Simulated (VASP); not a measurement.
# NiO (Fm-3m) in VASP: further runs

Runs on NiO. Level: LDA+U. Tasks: single point.

Everything below comes from runs of VASP 6.6.1. Logs are shortened: lines on timing, memory, paths and dates and some standing lists are left out, and cuts for length are marked.

**1. The cell of the first run**

Symmetry: Fm-3m, No. 225, cubic system. The conventional cell has a = 4.183 Å, b = 4.183 Å, c = 4.183 Å, α = 90.00°, β = 90.00°, γ = 90.00°. Ni (site symmetry m-3m) has 6 O at 2.09 Å within 2.8 Å. O (site symmetry m-3m) has 6 Ni at 2.09 Å within 2.8 Å.

**2. Single point, LDA+U, collinear spin, ferromagnetic start**

Input file INCAR:

```
ALGO = Normal
EDIFF = 1E-6
ENCUT = 700
GGA = CA
GGA_COMPAT = False
ISIF = 2
ISMEAR = 0
ISPIN = 2
LASPH = True
LCHARG = False
LDAU = True
LDAUJ = 0.9 0
LDAUL = 2 -1
LDAUPRINT = 1
LDAUTYPE = 1
LDAUU = 5 0
LMAXMIX = 4
LORBIT = 11
LREAL = False
LWAVE = False
MAGMOM = 2 2 0 0
NBANDS = 36
NELM = 200
PREC = Accurate
SIGMA = 0.05
```

Input file KPOINTS:

```
k-points
0
Gamma
  8 8 8
```

Input file POSCAR:

```
NiO
1.0
    0.0000000000      2.0913095100      2.0913095100
    2.0913095100      0.0000000000      2.0913095100
    4.1826190200      4.1826190200      0.0000000000
Ni O
2 2
Direct
    0.0000000000      0.0000000000      0.0000000000
    0.0000000000      0.0000000000      0.5000000000
    0.5000000000      0.5000000000      0.2500000000
    0.5000000000      0.5000000000      0.7500000000
```

Potentials or basis: VASP PAW LDA potentials, release 64 (Ni_sv_GW, O).

Launch:

```
$ cat potpaw_LDA.64/Ni_sv_GW/POTCAR potpaw_LDA.64/O/POTCAR > POTCAR
$ mpirun -np 1 vasp_std > vasp.out
```

OUTCAR:

```text
EDIFF = 1E-6
   ENCUT = 700
   GGA = CA
   ISIF = 2
   ISMEAR = 0
   ISPIN = 2
   LASPH = True
   LORBIT = 11
   LREAL = False
   NELM = 200
   PREC = Accurate

 ion  position               nearest neighbor table
   1  0.000  0.000  0.000-   4 2.09   3 2.09   4 2.09   3 2.09   4 2.09   3 2.09
   2  0.000  0.000  0.500-   3 2.09   3 2.09   4 2.09   3 2.09   4 2.09   4 2.09
   3  0.500  0.500  0.250-   1 2.09   1 2.09   2 2.09   1 2.09   2 2.09   2 2.09
   4  0.500  0.500  0.750-   2 2.09   1 2.09   2 2.09   1 2.09   2 2.09   1 2.09

  LATTYP: Found a trigonal (rhomboedric) cell.
 ALAT       =     5.1226411937
 COS(alpha) =     0.8333333333

  Lattice vectors:

 A1 = (   4.1826190200,   2.0913095100,  -2.0913095100)
 A2 = (   2.0913095100,   2.0913095100,  -4.1826190200)
 A3 = (   2.0913095100,   4.1826190200,  -2.0913095100)

Analysis of symmetry for initial positions (statically):
=====================================================================
 Subroutine PRICEL returns following result:

  LATTYP: Found a face centered cubic cell.
 ALAT       =     4.1826190200
[... 12 lines left out ...]
 Subroutine GETGRP returns: Found 12 space group operations
 (whereof 12 operations were pure point group operations)
 out of a pool of 12 trial point group operations.

The static configuration has the point symmetry D_3d.

Analysis of symmetry for dynamics (positions and initial velocities):
=====================================================================
 Subroutine PRICEL returns following result:

  LATTYP: Found a face centered cubic cell.
 ALAT       =     4.1826190200
[... 12 lines left out ...]
 Subroutine GETGRP returns: Found 12 space group operations
 (whereof 12 operations were pure point group operations)
 out of a pool of 12 trial point group operations.

The dynamic configuration has the point symmetry D_3d.

Analysis of structural, dynamic, and magnetic symmetry:
=====================================================================
 Subroutine PRICEL returns following result:

  LATTYP: Found a face centered cubic cell.
 ALAT       =     4.1826190200
[... 12 lines left out ...]
 Subroutine GETGRP returns: Found 12 space group operations
 (whereof 12 operations were pure point group operations)
 out of a pool of 12 trial point group operations.

The overall configuration has the point symmetry D_3d.

 Subroutine INISYM returns: Found 12 space group operations
 (whereof 12 operations are pure point group operations),
 and found     2 'primitive' translations

----------------------------------------------------------------------------------------

                                     Primitive cell

  volume of cell :      18.2930

  direct lattice vectors                    reciprocal lattice vectors
     0.000000000  2.091309510  2.091309510    -0.239084649  0.239084649  0.239084649
     2.091309510  0.000000000  2.091309510     0.239084649 -0.239084649  0.239084649
     2.091309510  2.091309510  0.000000000     0.239084649  0.239084649 -0.239084649

  length of vectors
     2.957558272  2.957558272  2.957558272     0.414106759  0.414106759  0.414106759
[... 140 lines left out ...]
  0.0000  0.0000  0.1284  0.0000  0.0000
  0.0000 -0.0000  0.0000  0.9248  0.0000
 -0.0000 -0.0000  0.0000  0.0000  0.1284

 occupancies and eigenvectors

  o =  0.1284  v =  0.0000  0.0000  0.0000  0.0000  0.0000  0.0000  0.0000 -0.0054 -0.0000  1.0000      0.0000  0.0000  0.0000  0.0000  0.0000  0.0000  0.0000  0.0000  0.0000  0.0000
  o =  0.1284  v =  0.0000  0.0000  0.0000  0.0000  0.0000 -0.0000 -0.0000  1.0000 -0.0000  0.0054      0.0000  0.0000  0.0000  0.0000  0.0000  0.0000  0.0000  0.0000  0.0000  0.0000
  o =  0.9248  v =  0.0000  0.0000  0.0000  0.0000  0.0000  0.5774 -0.5774 -0.0000 -0.5774 -0.0000      0.0000  0.0000  0.0000  0.0000  0.0000  0.0000  0.0000  0.0000  0.0000  0.0000
  o =  0.9248  v =  0.0000  0.0000  0.0000  0.0000  0.0000 -0.3376  0.4750 -0.0000 -0.8126 -0.0000      0.0000  0.0000  0.0000  0.0000  0.0000  0.0000  0.0000  0.0000  0.0000  0.0000
  o =  0.9248  v =  0.0000  0.0000  0.0000  0.0000  0.0000 -0.7434 -0.6641 -0.0000 -0.0794  0.0000      0.0000  0.0000  0.0000  0.0000  0.0000  0.0000  0.0000  0.0000  0.0000  0.0000
  o =  0.9315  v = -0.5931  0.1894  0.0000 -0.7825  0.0000  0.0000  0.0000  0.0000  0.0000  0.0000      0.0000  0.0000  0.0000  0.0000  0.0000  0.0000  0.0000  0.0000  0.0000  0.0000
  o =  0.9315  v =  0.5611  0.7942 -0.0000 -0.2331  0.0000  0.0000  0.0000  0.0000  0.0000  0.0000      0.0000  0.0000  0.0000  0.0000  0.0000  0.0000  0.0000  0.0000  0.0000  0.0000
  o =  0.9315  v =  0.5774 -0.5774  0.0000 -0.5774 -0.0000  0.0000  0.0000  0.0000  0.0000  0.0000      0.0000  0.0000  0.0000  0.0000  0.0000  0.0000  0.0000  0.0000  0.0000  0.0000
  o =  0.9666  v =  0.0000  0.0000  1.0000  0.0000  0.0000  0.0000  0.0000  0.0000  0.0000  0.0000      0.0000  0.0000  0.0000  0.0000  0.0000  0.0000  0.0000  0.0000  0.0000  0.0000
  o =  0.9666  v =  0.0000 -0.0000 -0.0000  0.0000  1.0000  0.0000  0.0000  0.0000  0.0000  0.0000      0.0000  0.0000  0.0000  0.0000  0.0000  0.0000  0.0000  0.0000  0.0000  0.0000

atom =   2  type =  1  l = 2

 onsite density matrix

spin component  1

  0.9315 -0.0000  0.0000 -0.0000  0.0000
 -0.0000  0.9315  0.0000  0.0000 -0.0000
  0.0000  0.0000  0.9666  0.0000  0.0000
 -0.0000  0.0000  0.0000  0.9315  0.0000
  0.0000 -0.0000  0.0000  0.0000  0.9666

spin component  2

  0.9248  0.0000  0.0000  0.0000 -0.0000
  0.0000  0.9248  0.0000 -0.0000 -0.0000
  0.0000  0.0000  0.1284  0.0000  0.0000
  0.0000 -0.0000  0.0000  0.9248  0.0000
 -0.0000 -0.0000  0.0000  0.0000  0.1284

 occupancies and eigenvectors

  o =  0.1284  v =  0.0000  0.0000  0.0000  0.0000  0.0000 -0.0000 -0.0000  0.1164  0.0000 -0.9932      0.0000  0.0000  0.0000  0.0000  0.0000  0.0000  0.0000  0.0000  0.0000  0.0000
  o =  0.1284  v =  0.0000  0.0000  0.0000  0.0000  0.0000  0.0000  0.0000 -0.9932  0.0000 -0.1164      0.0000  0.0000  0.0000  0.0000  0.0000  0.0000  0.0000  0.0000  0.0000  0.0000
  o =  0.9248  v =  0.0000  0.0000  0.0000  0.0000  0.0000  0.5774 -0.5774  0.0000 -0.5774 -0.0000      0.0000  0.0000  0.0000  0.0000  0.0000  0.0000  0.0000  0.0000  0.0000  0.0000
  o =  0.9248  v =  0.0000  0.0000  0.0000  0.0000  0.0000 -0.2124  0.5765 -0.0000 -0.7890 -0.0000      0.0000  0.0000  0.0000  0.0000  0.0000  0.0000  0.0000  0.0000  0.0000  0.0000
  o =  0.9248  v =  0.0000  0.0000  0.0000  0.0000  0.0000  0.7884  0.5782  0.0000  0.2102 -0.0000      0.0000  0.0000  0.0000  0.0000  0.0000  0.0000  0.0000  0.0000  0.0000  0.0000
  o =  0.9315  v = -0.1641  0.6106  0.0000 -0.7747  0.0000  0.0000  0.0000  0.0000  0.0000  0.0000      0.0000  0.0000  0.0000  0.0000  0.0000  0.0000  0.0000  0.0000  0.0000  0.0000
  o =  0.9315  v = -0.7998 -0.5420  0.0000 -0.2578 -0.0000  0.0000  0.0000  0.0000  0.0000  0.0000      0.0000  0.0000  0.0000  0.0000  0.0000  0.0000  0.0000  0.0000  0.0000  0.0000
  o =  0.9315  v =  0.5774 -0.5774  0.0000 -0.5774 -0.0000  0.0000  0.0000  0.0000  0.0000  0.0000      0.0000  0.0000  0.0000  0.0000  0.0000  0.0000  0.0000  0.0000  0.0000  0.0000
  o =  0.9666  v =  0.0000 -0.0000 -0.0000  0.0000  1.0000  0.0000  0.0000  0.0000  0.0000  0.0000      0.0000  0.0000  0.0000  0.0000  0.0000  0.0000  0.0000  0.0000  0.0000  0.0000
  o =  0.9666  v =  0.0000  0.0000  1.0000  0.0000  0.0000  0.0000  0.0000  0.0000  0.0000  0.0000      0.0000  0.0000  0.0000  0.0000  0.0000  0.0000  0.0000  0.0000  0.0000  0.0000

 number of electron      47.9999998 magnetization       3.9998515

 Free energy of the ion-electron system (eV)
  ---------------------------------------------------
  ext. energy  EPLUGINS =         0.00000000
  ---------------------------------------------------
  free energy    TOTEN  =       -25.14091735 eV

  energy without entropy =      -25.14091735  energy(sigma->0) =      -25.14091735

 E-fermi :   6.2505     XC(G=0): -13.5485

 val. band max:        6.0481995585   @ k =   0.0000   0.0000   0.0000
 cond. band min:       7.3251307374   @ k =   0.0000   0.0000   0.0000
 fundamental gap:      1.2769311789
 Fermi energy:         6.2505214730

 spin component 1

 k-point     1 :       0.0000    0.0000    0.0000
  band No.  band energies     occupation
      1     -96.9980      1.00000
      2     -96.9958      1.00000
      3     -58.0000      1.00000
      4     -57.9736      1.00000
      5     -57.9736      1.00000
      6     -57.9688      1.00000
[... 1865 lines left out ...]
     35      23.4199      0.00000
     36      28.0919      0.00000

 [... further k-points ...]

------------------------ aborting loop because EDIFF is reached ----------------------------------------

  FORCE on cell =-STRESS in cart. coord.  units (eV):
  Direction    XX          YY          ZZ          XY          YZ          ZX
  --------------------------------------------------------------------------------------
  -------------------------------------------------------------------------------------
  Total       -2.1732028     -2.1732028     -2.1732028      0.0001489     -0.0001489     -0.0001489
  in kB      -95.1690885    -95.1690885    -95.1690885      0.0065227     -0.0065227     -0.0065227
  external PRESSURE =     -95.1690885 kB  Pullay stress =       0.0000000 kB

 VOLUME and BASIS-vectors are now :
 -----------------------------------------------------------------------------
  energy-cutoff  :      700.00
  volume of cell :       36.59
      direct lattice vectors                 reciprocal lattice vectors
     0.000000000  2.091309510  2.091309510    -0.239084649  0.239084649  0.239084649
     2.091309510  0.000000000  2.091309510     0.239084649 -0.239084649  0.239084649
     4.182619020  4.182619020  0.000000000     0.119542324  0.119542324 -0.119542324

 POSITION                                       TOTAL-FORCE (eV/Angst)
 -----------------------------------------------------------------------------------
      0.00000      0.00000      0.00000         0.000000      0.000000      0.000000
      2.09131      2.09131      0.00000        -0.000000     -0.000000     -0.000000
      2.09131      2.09131      2.09131        -0.000000     -0.000000     -0.000000
      4.18262      4.18262      2.09131         0.000000      0.000000      0.000000
 -----------------------------------------------------------------------------------
    total drift:                                0.000000      0.000000      0.000000

  FREE ENERGIE OF THE ION-ELECTRON SYSTEM (eV)
  ---------------------------------------------------
  free  energy   TOTEN  =       -25.1409173523 eV

  energy  without entropy=      -25.1409173523  energy(sigma->0) =      -25.14091735

 total charge

# of ion       s       p       d       f       tot
--------------------------------------------------
    1        2.162   6.229   7.732   0.010  16.133
    2        2.162   6.229   7.732   0.010  16.133
    3        1.531   3.456   0.000   0.000   4.988
    4        1.531   3.456   0.000   0.000   4.988
--------------------------------------------------
tot          7.386  19.371  15.464   0.020  42.241

 magnetization (x)

# of ion       s       p       d       f       tot
--------------------------------------------------
    1        0.008   0.012   1.694   0.001   1.716
    2        0.008   0.012   1.694   0.001   1.716
    3        0.026   0.207   0.000   0.000   0.233
    4        0.026   0.207   0.000   0.000   0.233
--------------------------------------------------
tot          0.068   0.438   3.389   0.002   3.896
```

It took 4.3 min on 1 thread of Intel Xeon Platinum 8559C (Emerald Rapids), shared host; peak memory 0.32 GiB.

What came out:

```
Free energy                                           : -25.1409 eV
Pressure                                              : -9.5 GPa
Band gap on the k mesh                                : 1.28 eV
Net moment                                            : 4.00 μB per cell
Site moments                                          : Ni +1.72; O +0.23 μB
Valence electrons inside the program's atomic spheres : Ni 16.13; O 4.99
```

Eigenvalues of the final occupation matrices:
```
    site  spin  trace               eigenvalues
site 1 d     1   4.73  0.93 0.93 0.93 0.97 0.97
site 1 d     2   3.03  0.13 0.13 0.92 0.92 0.92
site 2 d     1   4.73  0.93 0.93 0.93 0.97 0.97
site 2 d     2   3.03  0.13 0.13 0.92 0.92 0.92
```

Caveat: the cell stands under tension. The state reached can hang on the start; a lower one may exist.

[end of part 1 of 2]
